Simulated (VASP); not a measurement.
# Ge in VASP: single point with PBE+D4

Aim: the single point of Ge with PBE+D4.

All numbers are computed with VASP 6.6.1; they aren't measurements. Logs are shortened: lines on timing, memory, paths and dates and some standing lists are left out, and cuts for length are marked.

**1. The cell of the first run**

The cell holds a slab with vacuum, 2 atoms: a = 3.992 Å, b = 3.992 Å, c = 21.660 Å, α = 90.00°, β = 90.00°, γ = 120.00°.

**2. Single point, PBE+D4**

INCAR reads:

```
PREC = Accurate
ENCUT = 410
EDIFF = 1E-6
ISMEAR = 0
SIGMA = 0.04
LREAL = False
LASPH = True
NELM = 120
ALGO = Normal
ISIF = 2
LWAVE = False
LCHARG = False
LDIPOL = True
IDIPOL = 3
DIPOL = 0.5 0.5 0.630
GGA = PE
IVDW = 13
NBANDS = 21
GGA_COMPAT = False
NELMDL = -8
```

KPOINTS reads:

```
Automatic mesh
0
Gamma
  12 12 1
```

POSCAR reads:

```
Ge
1.0
    3.9924172082      0.0000000000      0.0000000000
   -1.9962086041      3.4575347248      0.0000000000
    0.0000000000      0.0000000000     21.6600000000
Ge
2
Direct
    0.0000000000      0.0000000000      0.6127246879
    0.6666666667      0.3333333333      0.6472703656
```

Potentials or basis: VASP PAW PBE potentials, release 64 (Ge_d).

On the command line:

```bash
$ cat potpaw_PBE.64/Ge_d/POTCAR > POTCAR
$ mpirun -np 1 vasp_std > vasp.out
```

OUTCAR:

```text
PREC = Accurate
   ENCUT = 410
   EDIFF = 1E-6
   ISMEAR = 0
   LREAL = False
   LASPH = True
   NELM = 120
   ISIF = 2
   GGA = PE
   IVDW = 13
   NELMDL = -8

 ion  position               nearest neighbor table
   1  0.000  0.000  0.613-   2 2.42   2 2.42   2 2.42
   2  0.667  0.333  0.647-   1 2.42   1 2.42   1 2.42

  LATTYP: Found a hexagonal cell.
 ALAT       =     3.9924172082
 C/A-ratio  =     5.4252847011

  Lattice vectors:

 A1 = (   3.9924172082,   0.0000000000,   0.0000000000)
 A2 = (  -1.9962086041,   3.4575347248,   0.0000000000)
 A3 = (   0.0000000000,   0.0000000000,  21.6600000000)

Analysis of symmetry for initial positions (statically):
=====================================================================
 Subroutine PRICEL returns:
 Original cell was already a primitive cell.

 Routine SETGRP: Setting up the symmetry group for a
 hexagonal supercell.

 Subroutine GETGRP returns: Found 12 space group operations
 (whereof  6 operations were pure point group operations)
 out of a pool of 24 trial point group operations.

The static configuration has the point symmetry C_3v.
 The point group associated with its full space group is D_3d.

Analysis of symmetry for dynamics (positions and initial velocities):
=====================================================================
 Subroutine PRICEL returns:
 Original cell was already a primitive cell.

 Routine SETGRP: Setting up the symmetry group for a
 hexagonal supercell.

 Subroutine GETGRP returns: Found 12 space group operations
 (whereof  6 operations were pure point group operations)
 out of a pool of 24 trial point group operations.

The dynamic configuration has the point symmetry C_3v.
 The point group associated with its full space group is D_3d.

 Subroutine INISYM returns: Found 12 space group operations
 (whereof  6 operations are pure point group operations),
 and found     1 'primitive' translations

----------------------------------------------------------------------------------------

                                     Primitive cell

  volume of cell :     298.9929

  direct lattice vectors                    reciprocal lattice vectors
     3.992417208  0.000000000  0.000000000     0.250474825  0.144611707  0.000000000
    -1.996208604  3.457534725  0.000000000     0.000000000  0.289223415  0.000000000
     0.000000000  0.000000000 21.660000000     0.000000000  0.000000000  0.046168052

  length of vectors
     3.992417208  3.992417208 21.660000000     0.289223415  0.289223415  0.046168052

  position of ions in fractional coordinates (direct lattice)
     0.000000000  0.000000000  0.612724688
     0.666666667  0.333333333  0.647270366

  ion indices of the primitive-cell ions
   primitive index   ion index
                 1           1
                 2           2

----------------------------------------------------------------------------------------

 KPOINTS: Automatic mesh

Automatic generation of k-mesh.
 Grid dimensions read from file:
 generate k-points for:   12   12    1

 Generating k-lattice:

  Cartesian coordinates                     Fractional coordinates (reciprocal lattice)
     0.020872902  0.012050976  0.000000000     0.083333333  0.000000000  0.000000000
     0.000000000  0.024101951  0.000000000     0.000000000  0.083333333  0.000000000
     0.000000000  0.000000000  0.046168052     0.000000000  0.000000000  1.000000000

  Length of vectors
     0.024101951  0.024101951  0.046168052

  Shift w.r.t. Gamma in fractional coordinates (k-lattice)
     0.000000000  0.000000000  0.000000000

 Subroutine IBZKPT returns following result:
 ===========================================

 Found     19 irreducible k-points:

 Following reciprocal coordinates:
            Coordinates               Weight
  0.000000  0.000000  0.000000      1.000000
  0.083333 -0.000000  0.000000      6.000000
  0.166667  0.000000  0.000000      6.000000
  0.250000  0.000000  0.000000      6.000000
  0.333333  0.000000  0.000000      6.000000
  0.416667 -0.000000  0.000000      6.000000
[... 11 lines left out ...]
  0.333333  0.250000  0.000000     12.000000
  0.333333  0.333333  0.000000      2.000000
   k-points           NKPTS =     19   k-points in BZ     NKDIM =     19   number of bands    NBANDS=     21
   number of dos      NEDOS =    301   number of ions     NIONS =      2
   total plane-waves  NPLWV = 112896
   dimension x,y,z NGX =    28 NGY =   28 NGZ =  144
   dimension x,y,z NGXF=    56 NGYF=   56 NGZF=  288
   ions per type =               2
   NGX,Y,Z   is equivalent  to a cutoff of  11.66, 11.66, 11.05 a.u.
   NGXF,Y,Z  is equivalent  to a cutoff of  23.32, 23.32, 22.10 a.u.
 SYSTEM =  unknown system
   PREC   = accura    normal or accurate (medium, high low for compatibility)
   ISTART =      0    job   : 0-new  1-cont  2-samecut
   ICHARG =      2    charge: 1-file 2-atom 10-const
   ISPIN  =      1    spin polarized calculation?
   LNONCOLLINEAR =      F non collinear calculations
   LSORBIT =      F    spin-orbit coupling
   LASPH  =      T    aspherical Exc in radial PAW
   ENCUT  =  410.0 eV  30.13 Ry    5.49 a.u.   6.59  6.59 35.76*2*pi/ulx,y,z
   NELM   =    120;   NELMIN=  2; NELMDL= -8     # of ELM steps
   EDIFF  = 0.1E-05   stopping-criterion for ELM
   LREAL  =      F    real-space projection
   EDIFFG = 0.1E-04   stopping-criterion for IOM
   NSW    =      0    number of steps for IOM
   IBRION =     -1    ionic relax: 0-MD 1-quasi-New 2-CG
   NFREE  =      0    steps in history (QN), initial steepest desc. (CG)
   ISIF   =      2    stress and relaxation
   ISYM   =      2    0-nonsym 1-usesym 2-fastsym
   POTIM  = 0.5000    time-step for ionic-motion
   TEBEG  =    0.0;   TEEND  =   0.0 temperature during run
   PSTRESS=    0.0 pullay stress
   NELECT =      28.0000    total number of electrons
   NUPDOWN=      -1.0000    fix difference up-down
   EMIN   =  10.00;   EMAX   =-10.00  energy-range for DOS
   EFERMI =   0.00;   METHOD = LEGACY
   ISMEAR =     0;   SIGMA  =   0.04  broadening in eV -4-tet -1-fermi 0-gaus
   EFERMI_NEDOS =   21; number of points for ismear=-14 and -15
   IALGO  =     38    algorithm
   IMIX   =      4    mixing-type and parameters
     AMIX     =   0.40;   BMIX     =  1.00
     AMIX_MAG =   1.60;   BMIX_MAG =  1.00
  volume/ion in A,a.u.               =     149.50      1008.85
  Fermi-wavevector in a.u.,A,eV,Ry     =   0.743431  1.404880  7.519795  0.552689
  Thomas-Fermi vector in A             =   1.838545
   LORBIT       =      0    0 simple, 1 ext, 2 COOP (PROOUT), +10 PAW based schemes
   GGA     = PE    functional components
   LHFCALC =     F    Hartree Fock is set to
   AEXX    =    0.0000 exact exchange contribution
   IVDW    =    13    specifies the selected vdW correction
   LEPSILON=     F    determine dielectric tensor
   LRPA    =     F    only Hartree local field effects (RPA)
 non-spin polarized calculation
 Gauss-broadening in eV      SIGMA  =   0.04
  energy-cutoff  :      410.00
  volume of cell :      298.99
 maximum number of plane-waves:      5711
 NGX is ok and might be reduce to    28

 dipolmoment           0.000000      0.000000      0.000001 electrons x Angstroem

 number of electron      27.9999983 magnetization

 dipolmoment           0.000000      0.000000     -0.000000 electrons x Angstroem

 Free energy of the ion-electron system (eV)
  ---------------------------------------------------
  ext. energy  EPLUGINS =         0.00000000
  ---------------------------------------------------
  free energy    TOTEN  =        -8.06259734 eV

  energy without entropy =       -8.06197046  energy(sigma->0) =       -8.06228390

 E-fermi :  -3.1026     XC(G=0):  -2.1497

 val. band max:       -3.1026194691   @ k =   0.3333   0.3333   0.0000
 cond. band min:      -3.1026183912   @ k =   0.3333   0.3333   0.0000
 fundamental gap:      0.0000010779
 Fermi energy:        -3.1026189302

 k-point     1 :       0.0000    0.0000    0.0000
  band No.  band energies     occupation
      1     -27.4859      2.00000
      2     -27.4859      2.00000
      3     -27.4272      2.00000
      4     -27.4272      2.00000
      5     -27.4165      2.00000
      6     -27.3737      2.00000
[... 13 lines left out ...]
     20       1.3541      0.00000
     21       2.0346      0.00000

 k-point     2 :       0.0833   -0.0000    0.0000
  band No.  band energies     occupation
      1     -27.4889      2.00000
      2     -27.4877      2.00000
      3     -27.4335      2.00000
      4     -27.4236      2.00000
      5     -27.4084      2.00000
      6     -27.3688      2.00000
[... 13 lines left out ...]
     20       1.4384      0.00000
     21       2.0900      0.00000

 k-point     3 :       0.1667    0.0000    0.0000
  band No.  band energies     occupation
      1     -27.4947      2.00000
      2     -27.4914      2.00000
      3     -27.4428      2.00000
      4     -27.4147      2.00000
      5     -27.3971      2.00000
      6     -27.3547      2.00000
[... 13 lines left out ...]
     20       2.0127      0.00000
     21       2.2524      0.00000
[... 337 lines left out ...]
 k-point    18 :       0.3333    0.2500    0.0000
  band No.  band energies     occupation
      1     -27.5134      2.00000
      2     -27.4879      2.00000
      3     -27.4810      2.00000
      4     -27.3810      2.00000
      5     -27.3405      2.00000
      6     -27.3146      2.00000
[... 13 lines left out ...]
     20       4.1142      0.00000
     21       4.4139      0.00000

 k-point    19 :       0.3333    0.3333    0.0000
  band No.  band energies     occupation
      1     -27.5155      2.00000
      2     -27.4849      2.00000
      3     -27.4849      2.00000
      4     -27.3778      2.00000
      5     -27.3284      2.00000
      6     -27.3150      2.00000
[... 13 lines left out ...]
     20       3.9392      0.00000
     21       4.1213      0.00000

------------------------ aborting loop because EDIFF is reached ----------------------------------------

 vacuum level on the upper side and lower side of the slab       (xc-potential included)        -0.010        -0.008

  DFT-D4 for vdW energy calculation

  Edisp (eV):   -0.36642

  FORCE on cell =-STRESS in cart. coord.  units (eV):
  Direction    XX          YY          ZZ          XY          YZ          ZX
  --------------------------------------------------------------------------------------
  -------------------------------------------------------------------------------------
  Total       0.04465     0.04465    -0.28228     0.00000     0.00000     0.00000
  in kB       0.23929     0.23929    -1.51262     0.00000     0.00000     0.00000
  external pressure =       -0.34 kB  Pullay stress =        0.00 kB

 VOLUME and BASIS-vectors are now :
 -----------------------------------------------------------------------------
  energy-cutoff  :      410.00
  volume of cell :      298.99
      direct lattice vectors                 reciprocal lattice vectors
     3.992417208  0.000000000  0.000000000     0.250474825  0.144611707  0.000000000
    -1.996208604  3.457534725  0.000000000     0.000000000  0.289223415  0.000000000
     0.000000000  0.000000000 21.660000000     0.000000000  0.000000000  0.046168052

 POSITION                                       TOTAL-FORCE (eV/Angst)
 -----------------------------------------------------------------------------------
      0.00000      0.00000     13.27162         0.000000      0.000000      0.230483
      1.99621      1.15251     14.01988        -0.000000      0.000000     -0.230483
 -----------------------------------------------------------------------------------
    total drift:                                0.000005     -0.000004      0.000185

  FREE ENERGIE OF THE ION-ELECTRON SYSTEM (eV)
  ---------------------------------------------------
  free  energy   TOTEN  =        -8.4290168193 eV

  energy  without entropy=       -8.4283899420  energy(sigma->0) =       -8.42870338

 vacuum level on the upper side and lower side of the slab         1.290         1.290
```

Wall time 2.5 min (1 thread of Intel Xeon 8481C, shared host); peak memory 0.34 GiB.

What came out:

| Item | Value |
| --- | --- |
| Free energy | -8.4290 eV |
| Largest force | 0.230 eV/Å |
| Band gap on the k mesh | zero (filled and empty bands touch) |
| Dispersion energy per atom | -0.183 eV |

Forces in eV/Å, atoms in the order of the input:
```
Ge   0.000  0.000  0.230
Ge   0.000  0.000 -0.230
```
